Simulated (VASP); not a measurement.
# In2GaAs3 (R-3m) in VASP: a series of runs

In2GaAs3 is run at these levels: PBE; tasks: single point, relaxation of cell and atoms.

Everything below comes from runs of VASP 6.6.1. Logs are shortened: lines on timing, memory, paths and dates and some standing lists are left out, and cuts for length are marked.

## 1. The cell of the first run

Symmetry: R-3m, No. 166, trigonal system. The conventional cell has a = 5.768 Å, b = 5.768 Å, c = 16.528 Å, α = 90.00°, β = 90.00°, γ = 120.00°. Within 3.9 Å of In (site symmetry 3m) lie 3 As at 2.98 Å and 1 Ga at 3.04 Å and 3 In at 3.38 Å. Within 3.8 Å of Ga (site symmetry -3m) lie 6 As at 2.88 Å and 2 In at 3.04 Å. As (site symmetry 2/m) has 4 As at 2.88 Å and 2 Ga at 2.88 Å and 2 In at 2.98 Å within 3.8 Å.

The cell was generated, and may not be a known phase.

## 2. Single point, PBE

Contents of INCAR:

```
  PREC = Accurate
  ENCUT = 500
  EDIFF = 1E-6
  ISMEAR = 0
  SIGMA = 0.1
  LREAL = False
  LASPH = True
  NELM = 120
  ALGO = Normal
  ISIF = 2
  LWAVE = False
  LCHARG = True
  GGA = PE
  LELF = True
  LVHAR = True
  NBANDS = 36
  GGA_COMPAT = False
```

Contents of KPOINTS:

```
Automatic mesh
0
Gamma
  3 3 3
```

Contents of POSCAR:

```
In2GaAs3
1.0
    2.8839360068      1.6650412298      5.5093122653
   -2.8839360068      1.6650412298      5.5093122653
    0.0000000000     -3.3300824597      5.5093122653
In Ga As
2 1 3
Direct
    0.8158497318      0.8158497318      0.8158497318
    0.1841502682      0.1841502682      0.1841502682
    0.0000000000      0.0000000000      0.0000000000
    0.5000000000      0.5000000000      0.0000000000
    0.0000000000      0.5000000000      0.5000000000
    0.5000000000      0.0000000000      0.5000000000
```

Potentials or basis: VASP PAW PBE potentials, release 64 (In_d, Ga_d, As).

The run is started by

```sh
cat potpaw_PBE.64/In_d/POTCAR potpaw_PBE.64/Ga_d/POTCAR potpaw_PBE.64/As/POTCAR > POTCAR
mpirun -np 1 vasp_std > vasp.out
```

OUTCAR:

```text
PREC = Accurate
   ENCUT = 500
   EDIFF = 1E-6
   ISMEAR = 0
   LREAL = False
   LASPH = True
   NELM = 120
   ISIF = 2
   GGA = PE

 ion  position               nearest neighbor table
   1  0.816  0.816  0.816-   4 2.98   5 2.98   6 2.98   3 3.04   2 3.38   2 3.38   2 3.38
   2  0.184  0.184  0.184-   4 2.98   5 2.98   6 2.98   3 3.04   1 3.38   1 3.38   1 3.38
   3  0.000  0.000  0.000-   5 2.88   6 2.88   5 2.88   6 2.88   4 2.88   4 2.88   1 3.04   2 3.04

   4  0.500  0.500  0.000-   5 2.88   6 2.88   6 2.88   5 2.88   3 2.88   3 2.88   1 2.98   2 2.98

   5  0.000  0.500  0.500-   3 2.88   4 2.88   3 2.88   4 2.88   6 2.88   6 2.88   1 2.98   2 2.98

   6  0.500  0.000  0.500-   3 2.88   4 2.88   4 2.88   3 2.88   5 2.88   5 2.88   1 2.98   2 2.98

  LATTYP: Found a trigonal (rhomboedric) cell.
 ALAT       =     6.4375438503
 COS(alpha) =     0.5986152818

  Lattice vectors:

 A1 = (   2.8839360068,   1.6650412298,   5.5093122653)
 A2 = (  -2.8839360068,   1.6650412298,   5.5093122653)
 A3 = (   0.0000000000,  -3.3300824597,   5.5093122653)

Analysis of symmetry for initial positions (statically):
=====================================================================
 Subroutine PRICEL returns:
 Original cell was already a primitive cell.

 Routine SETGRP: Setting up the symmetry group for a
 trigonal (rhombohedral) supercell.

 Subroutine GETGRP returns: Found 12 space group operations
 (whereof 12 operations were pure point group operations)
 out of a pool of 12 trial point group operations.

The static configuration has the point symmetry D_3d.

Analysis of symmetry for dynamics (positions and initial velocities):
=====================================================================
 Subroutine PRICEL returns:
 Original cell was already a primitive cell.

 Routine SETGRP: Setting up the symmetry group for a
 trigonal (rhombohedral) supercell.

 Subroutine GETGRP returns: Found 12 space group operations
 (whereof 12 operations were pure point group operations)
 out of a pool of 12 trial point group operations.

The dynamic configuration has the point symmetry D_3d.

 Subroutine INISYM returns: Found 12 space group operations
 (whereof 12 operations are pure point group operations),
 and found     1 'primitive' translations

[... 81 lines left out ...]
   ENCUT  =  500.0 eV  36.75 Ry    6.06 a.u.  11.74 11.74 11.74*2*pi/ulx,y,z
   NELM   =    120;   NELMIN=  2; NELMDL= -5     # of ELM steps
   EDIFF  = 0.1E-05   stopping-criterion for ELM
   LREAL  =      F    real-space projection
   EDIFFG = 0.1E-04   stopping-criterion for IOM
   NSW    =      0    number of steps for IOM
   IBRION =     -1    ionic relax: 0-MD 1-quasi-New 2-CG
   NFREE  =      0    steps in history (QN), initial steepest desc. (CG)
   ISIF   =      2    stress and relaxation
   ISYM   =      2    0-nonsym 1-usesym 2-fastsym
   POTIM  = 0.5000    time-step for ionic-motion
   TEBEG  =    0.0;   TEEND  =   0.0 temperature during run
   PSTRESS=    0.0 pullay stress
   NELECT =      54.0000    total number of electrons
   NUPDOWN=      -1.0000    fix difference up-down
   EMIN   =  10.00;   EMAX   =-10.00  energy-range for DOS
   EFERMI =   0.00;   METHOD = LEGACY
   ISMEAR =     0;   SIGMA  =   0.10  broadening in eV -4-tet -1-fermi 0-gaus
   EFERMI_NEDOS =   21; number of points for ismear=-14 and -15
   IALGO  =     38    algorithm
   IMIX   =      4    mixing-type and parameters
     AMIX     =   0.40;   BMIX     =  1.00
     AMIX_MAG =   1.60;   BMIX_MAG =  1.00
  volume/ion in A,a.u.               =      26.46       178.53
  Fermi-wavevector in a.u.,A,eV,Ry     =   1.142842  2.159659 17.770415  1.306089
  Thomas-Fermi vector in A             =   2.279539
   LORBIT       =      0    0 simple, 1 ext, 2 COOP (PROOUT), +10 PAW based schemes
   GGA     = PE    functional components
   LHFCALC =     F    Hartree Fock is set to
   AEXX    =    0.0000 exact exchange contribution
   IVDW    =     0    specifies the selected vdW correction
   LEPSILON=     F    determine dielectric tensor
   LRPA    =     F    only Hartree local field effects (RPA)
 non-spin polarized calculation
 Gauss-broadening in eV      SIGMA  =   0.10
  energy-cutoff  :      500.00
  volume of cell :      158.73
 maximum number of plane-waves:      4044
   NGX = 23   NGY = 23   NGZ = 23

 number of electron      53.9999992 magnetization

 Free energy of the ion-electron system (eV)
  ---------------------------------------------------
  ext. energy  EPLUGINS =         0.00000000
  ---------------------------------------------------
  free energy    TOTEN  =       -20.47886036 eV

  energy without entropy =      -20.44351523  energy(sigma->0) =      -20.46118780

 E-fermi :   4.7591     XC(G=0):  -9.3580

 val. band max:        4.7574787525   @ k =  -0.3333   0.3333   0.0000
 cond. band min:       4.8001114239   @ k =  -0.3333   0.3333   0.0000
 fundamental gap:      0.0426326714
 Fermi energy:         4.7590735682

 k-point     1 :       0.0000    0.0000    0.0000
  band No.  band energies     occupation
      1     -10.2831      2.00000
      2     -10.2705      2.00000
      3     -10.2705      2.00000
      4     -10.2223      2.00000
      5     -10.2223      2.00000
      6      -9.8564      2.00000
[... 223 lines left out ...]
     35       9.1458      0.00000
     36       9.9359      0.00000

------------------------ aborting loop because EDIFF is reached ----------------------------------------

  FORCE on cell =-STRESS in cart. coord.  units (eV):
  Direction    XX          YY          ZZ          XY          YZ          ZX
  --------------------------------------------------------------------------------------
  -------------------------------------------------------------------------------------
  Total        0.0689322      0.0689322      0.1880114      0.0000000     -0.0000000      0.0000000
  in kB        0.6957823      0.6957823      1.8977343      0.0000000     -0.0000000      0.0000000
  external PRESSURE =       1.0964330 kB  Pullay stress =       0.0000000 kB

 VOLUME and BASIS-vectors are now :
 -----------------------------------------------------------------------------
  energy-cutoff  :      500.00
  volume of cell :      158.73
      direct lattice vectors                 reciprocal lattice vectors
     2.883936007  1.665041230  5.509312265     0.173374166  0.100097621  0.060503620
    -2.883936007  1.665041230  5.509312265    -0.173374166  0.100097621  0.060503620
     0.000000000 -3.330082460  5.509312265     0.000000000 -0.200195243  0.060503620

 POSITION                                       TOTAL-FORCE (eV/Angst)
 -----------------------------------------------------------------------------------
      0.00000     -0.00000     13.48431        -0.000000     -0.000000      0.023318
      0.00000     -0.00000      3.04362        -0.000000      0.000000     -0.023318
      0.00000      0.00000      0.00000        -0.000000      0.000000      0.000000
      0.00000      1.66504      5.50931        -0.000000      0.000000     -0.000000
     -1.44197     -0.83252      5.50931         0.000000     -0.000000      0.000000
      1.44197     -0.83252      5.50931         0.000000      0.000000      0.000000
 -----------------------------------------------------------------------------------
    total drift:                                0.000000      0.000000      0.000000

  FREE ENERGIE OF THE ION-ELECTRON SYSTEM (eV)
  ---------------------------------------------------
  free  energy   TOTEN  =       -20.4788603629 eV

  energy  without entropy=      -20.4435152313  energy(sigma->0) =      -20.46118780
```

It took 100 s on 1 thread of Intel Xeon 8259CL, shared host; peak memory 0.32 GiB.

Results:

```
Free energy            : -20.4789 eV
Pressure               : 0.1 GPa
Largest force          : 0.023 eV/Å
Band gap on the k mesh : 0.04 eV
```

Forces in eV/Å, atoms in the order of the input:
```
In   0.000  0.000  0.023
In   0.000  0.000 -0.023
Ga   0.000  0.000  0.000
As   0.000  0.000  0.000
As   0.000  0.000  0.000
As   0.000  0.000  0.000
```

Caveat: the k points lie up to 0.44 Å⁻¹ apart; semilocal functionals underestimate gaps, and a narrow one can read as zero; spin-orbit coupling is left out, which moves the levels of the heavy elements.

## 3. Single point, PBE

This run uses another cell than the first one, of 26.95 Å³/atom.

Contents of INCAR:

```
PREC     = Accurate       # precision mode
ENCUT    = 500            # plane-wave cutoff, eV
EDIFF    = 1E-6           # SCF threshold, eV
ISMEAR   = 0              # smearing method
SIGMA    = 0.1            # smearing width, eV
LREAL    = False          # projectors in reciprocal space
LASPH    = True           # aspherical terms in the spheres
NELM     = 120            # most SCF steps
ALGO     = Normal         # electronic algorithm
ISIF     = 2              # what is computed and relaxed
LWAVE    = False          # write WAVECAR
LCHARG   = False          # write CHGCAR
GGA      = PE             # functional
NBANDS   = 36             # bands
GGA_COMPAT= False
```

KPOINTS is that of step 2.

Contents of POSCAR:

```
In2GaAs3
1.0
    3.4713804900      2.0042024600      3.8740047200
   -3.4713804900      2.0042024600      3.8740047200
    0.0000000000     -4.0084049200      3.8740047200
In Ga As
2 1 3
Direct
    0.7095496300      0.7095496300      0.7095496300
    0.2904503700      0.2904503700      0.2904503700
    0.0000000000      0.0000000000      0.0000000000
    0.5000000000      0.5000000000      0.0000000000
    0.0000000000      0.5000000000      0.5000000000
    0.5000000000      0.0000000000      0.5000000000
```

Potentials or basis: VASP PAW PBE potentials, release 64 (In_d, Ga_d, As).

The run is started by

```sh
cat potpaw_PBE.64/In_d/POTCAR potpaw_PBE.64/Ga_d/POTCAR potpaw_PBE.64/As/POTCAR > POTCAR
mpirun -np 1 vasp_std > vasp.out
```

OUTCAR:

```text
PREC = Accurate
   ENCUT = 500
   EDIFF = 1E-6
   ISMEAR = 0
   LREAL = False
   LASPH = True
   NELM = 120
   ISIF = 2
   GGA = PE

 ion  position               nearest neighbor table
   1  0.710  0.710  0.710-   4 2.07   5 2.07   6 2.07   3 3.38
   2  0.290  0.290  0.290-   4 2.07   5 2.07   6 2.07   3 3.38
   3  0.000  0.000  0.000-   1 3.38   2 3.38
   4  0.500  0.500  0.000-   1 2.07   2 2.07
   5  0.000  0.500  0.500-   1 2.07   2 2.07
   6  0.500  0.000  0.500-   1 2.07   2 2.07

  LATTYP: Found a trigonal (rhomboedric) cell.
 ALAT       =     5.5745154568
 COS(alpha) =     0.2244314597

  Lattice vectors:

 A1 = (   3.4713804900,   2.0042024600,   3.8740047200)
 A2 = (  -3.4713804900,   2.0042024600,   3.8740047200)
 A3 = (   0.0000000000,  -4.0084049200,   3.8740047200)

Analysis of symmetry for initial positions (statically):
=====================================================================
 Subroutine PRICEL returns:
 Original cell was already a primitive cell.

 Routine SETGRP: Setting up the symmetry group for a
 trigonal (rhombohedral) supercell.

 Subroutine GETGRP returns: Found 12 space group operations
 (whereof 12 operations were pure point group operations)
 out of a pool of 12 trial point group operations.

The static configuration has the point symmetry D_3d.

Analysis of symmetry for dynamics (positions and initial velocities):
=====================================================================
 Subroutine PRICEL returns:
 Original cell was already a primitive cell.

 Routine SETGRP: Setting up the symmetry group for a
 trigonal (rhombohedral) supercell.

 Subroutine GETGRP returns: Found 12 space group operations
 (whereof 12 operations were pure point group operations)
 out of a pool of 12 trial point group operations.

The dynamic configuration has the point symmetry D_3d.

 Subroutine INISYM returns: Found 12 space group operations
 (whereof 12 operations are pure point group operations),
 and found     1 'primitive' translations

----------------------------------------------------------------------------------------

                                     Primitive cell

  volume of cell :     161.7168

  direct lattice vectors                    reciprocal lattice vectors
     3.471380490  2.004202460  3.874004720     0.144034917  0.083158598  0.086043605
    -3.471380490  2.004202460  3.874004720    -0.144034917  0.083158598  0.086043605
     0.000000000 -4.008404920  3.874004720     0.000000000 -0.166317196  0.086043605

  length of vectors
     5.574515457  5.574515457  5.574515456     0.187256273  0.187256273  0.187256273

  position of ions in fractional coordinates (direct lattice)
     0.709549630  0.709549630  0.709549630
     0.290450370  0.290450370  0.290450370
     0.000000000  0.000000000  0.000000000
     0.500000000  0.500000000  0.000000000
     1.000000000  0.500000000  0.500000000
     0.500000000  1.000000000  0.500000000

  ion indices of the primitive-cell ions
   primitive index   ion index
                 1           1
                 2           2
                 3           3
[... 24 lines left out ...]

 Subroutine IBZKPT returns following result:
 ===========================================

 Found      6 irreducible k-points:

 Following reciprocal coordinates:
            Coordinates               Weight
  0.000000  0.000000  0.000000      1.000000
  0.333333  0.000000  0.000000      6.000000
  0.333333  0.333333  0.000000      6.000000
 -0.333333  0.333333  0.000000      6.000000
  0.333333  0.333333  0.333333      2.000000
 -0.333333  0.333333  0.333333      6.000000
   k-points           NKPTS =      6   k-points in BZ     NKDIM =      6   number of bands    NBANDS=     36
   number of dos      NEDOS =    301   number of ions     NIONS =      6
   total plane-waves  NPLWV =  74088
   dimension x,y,z NGX =    42 NGY =   42 NGZ =   42
   dimension x,y,z NGXF=    84 NGYF=   84 NGZF=   84
   ions per type =               2   1   3
   NGX,Y,Z   is equivalent  to a cutoff of  12.53, 12.53, 12.53 a.u.
   NGXF,Y,Z  is equivalent  to a cutoff of  25.05, 25.05, 25.05 a.u.
 SYSTEM =  unknown system
   PREC   = accura    normal or accurate (medium, high low for compatibility)
   ISTART =      0    job   : 0-new  1-cont  2-samecut
   ICHARG =      2    charge: 1-file 2-atom 10-const
   ISPIN  =      1    spin polarized calculation?
   LNONCOLLINEAR =      F non collinear calculations
   LSORBIT =      F    spin-orbit coupling
   LASPH  =      T    aspherical Exc in radial PAW
   ENCUT  =  500.0 eV  36.75 Ry    6.06 a.u.  10.16 10.16 10.16*2*pi/ulx,y,z
   NELM   =    120;   NELMIN=  2; NELMDL= -5     # of ELM steps
   EDIFF  = 0.1E-05   stopping-criterion for ELM
   LREAL  =      F    real-space projection
   EDIFFG = 0.1E-04   stopping-criterion for IOM
   NSW    =      0    number of steps for IOM
   IBRION =     -1    ionic relax: 0-MD 1-quasi-New 2-CG
   NFREE  =      0    steps in history (QN), initial steepest desc. (CG)
   ISIF   =      2    stress and relaxation
   ISYM   =      2    0-nonsym 1-usesym 2-fastsym
   POTIM  = 0.5000    time-step for ionic-motion
   TEBEG  =    0.0;   TEEND  =   0.0 temperature during run
   PSTRESS=    0.0 pullay stress
   NELECT =      54.0000    total number of electrons
   NUPDOWN=      -1.0000    fix difference up-down
   EMIN   =  10.00;   EMAX   =-10.00  energy-range for DOS
   EFERMI =   0.00;   METHOD = LEGACY
   ISMEAR =     0;   SIGMA  =   0.10  broadening in eV -4-tet -1-fermi 0-gaus
   EFERMI_NEDOS =   21; number of points for ismear=-14 and -15
   IALGO  =     38    algorithm
   IMIX   =      4    mixing-type and parameters
     AMIX     =   0.40;   BMIX     =  1.00
     AMIX_MAG =   1.60;   BMIX_MAG =  1.00
  volume/ion in A,a.u.               =      26.95       181.89
  Fermi-wavevector in a.u.,A,eV,Ry     =   1.135763  2.146281 17.550936  1.289957
  Thomas-Fermi vector in A             =   2.272468
   LORBIT       =      0    0 simple, 1 ext, 2 COOP (PROOUT), +10 PAW based schemes
   GGA     = PE    functional components
   LHFCALC =     F    Hartree Fock is set to
   AEXX    =    0.0000 exact exchange contribution
   IVDW    =     0    specifies the selected vdW correction
   LEPSILON=     F    determine dielectric tensor
   LRPA    =     F    only Hartree local field effects (RPA)
 non-spin polarized calculation
 Gauss-broadening in eV      SIGMA  =   0.10
  energy-cutoff  :      500.00
  volume of cell :      161.72
 maximum number of plane-waves:      4121
 NGX is ok and might be reduce to    42
   NGX = 21   NGY = 21   NGZ = 21

 number of electron      54.0000023 magnetization

 Free energy of the ion-electron system (eV)
  ---------------------------------------------------
  ext. energy  EPLUGINS =         0.00000000
  ---------------------------------------------------
  free energy    TOTEN  =        -5.91074000 eV

  energy without entropy =       -5.89581066  energy(sigma->0) =       -5.90327533

 E-fermi :   4.0084     XC(G=0):  -8.9851

 val. band max:        3.9605404600   @ k =   0.3333   0.3333   0.0000
 cond. band min:       4.2559423467   @ k =   0.3333   0.0000   0.0000
 fundamental gap:      0.2954018867
 Fermi energy:         4.0084233341

 k-point     1 :       0.0000    0.0000    0.0000
  band No.  band energies     occupation
      1     -12.6792      2.00000
      2     -12.6792      2.00000
      3     -12.4140      2.00000
      4     -12.4140      2.00000
      5     -12.1754      2.00000
      6     -11.8831      2.00000
[... 223 lines left out ...]
     35       9.9335      0.00000
     36      10.2579      0.00000

------------------------ aborting loop because EDIFF is reached ----------------------------------------

  FORCE on cell =-STRESS in cart. coord.  units (eV):
  Direction    XX          YY          ZZ          XY          YZ          ZX
  --------------------------------------------------------------------------------------
  -------------------------------------------------------------------------------------
  Total       60.6908808     60.6908808      6.4483176      0.0000000      0.0000000      0.0000000
  in kB      601.2828514    601.2828512     63.8854260      0.0000000      0.0000000      0.0000000
  external PRESSURE =     422.1503762 kB  Pullay stress =       0.0000000 kB

 VOLUME and BASIS-vectors are now :
 -----------------------------------------------------------------------------
  energy-cutoff  :      500.00
  volume of cell :      161.72
      direct lattice vectors                 reciprocal lattice vectors
     3.471380490  2.004202460  3.874004720     0.144034917  0.083158598  0.086043605
    -3.471380490  2.004202460  3.874004720    -0.144034917  0.083158598  0.086043605
     0.000000000 -4.008404920  3.874004720     0.000000000 -0.166317196  0.086043605

 POSITION                                       TOTAL-FORCE (eV/Angst)
 -----------------------------------------------------------------------------------
      0.00000      0.00000      8.24640         0.000000     -0.000000      6.807388
      0.00000      0.00000      3.37562         0.000000      0.000000     -6.807388
      0.00000      0.00000      0.00000         0.000000     -0.000000      0.000000
      0.00000      2.00420      3.87400        -0.000000     -0.000000      0.000000
     -1.73569     -1.00210      3.87400         0.000000     -0.000000      0.000000
      1.73569     -1.00210      3.87400         0.000000      0.000000      0.000000
 -----------------------------------------------------------------------------------
    total drift:                               -0.000000      0.000000     -0.000000

  FREE ENERGIE OF THE ION-ELECTRON SYSTEM (eV)
  ---------------------------------------------------
  free  energy   TOTEN  =        -5.9107400047 eV

  energy  without entropy=       -5.8958106645  energy(sigma->0) =       -5.90327533
```

Wall time 85 s (1 thread of Intel Xeon 8259CL, shared host); peak memory 0.26 GiB.

What came out:

* Free energy: -5.9107 eV
* Pressure: 42.2 GPa
* Largest force: 6.807 eV/Å
* Band gap on the k mesh: zero (bands 27 and 28 overlap by 0.47 eV)

Forces on the atoms (eV/Å):
```
In   0.000  0.000  6.807
In   0.000  0.000 -6.807
Ga   0.000  0.000  0.000
As   0.000  0.000  0.000
As   0.000  0.000  0.000
As   0.000  0.000  0.000
```

Caveat: the k points lie up to 0.39 Å⁻¹ apart; semilocal functionals underestimate gaps, and a narrow one can read as zero; spin-orbit coupling is left out, which moves the levels of the heavy elements; forces of over 1 eV/Å act on the atoms, so gaps and moduli don't describe the material at rest.

(Continued in part 2 of 2.)

The gap in the log of VASP goes by the Fermi energy; the results here count the filled bands.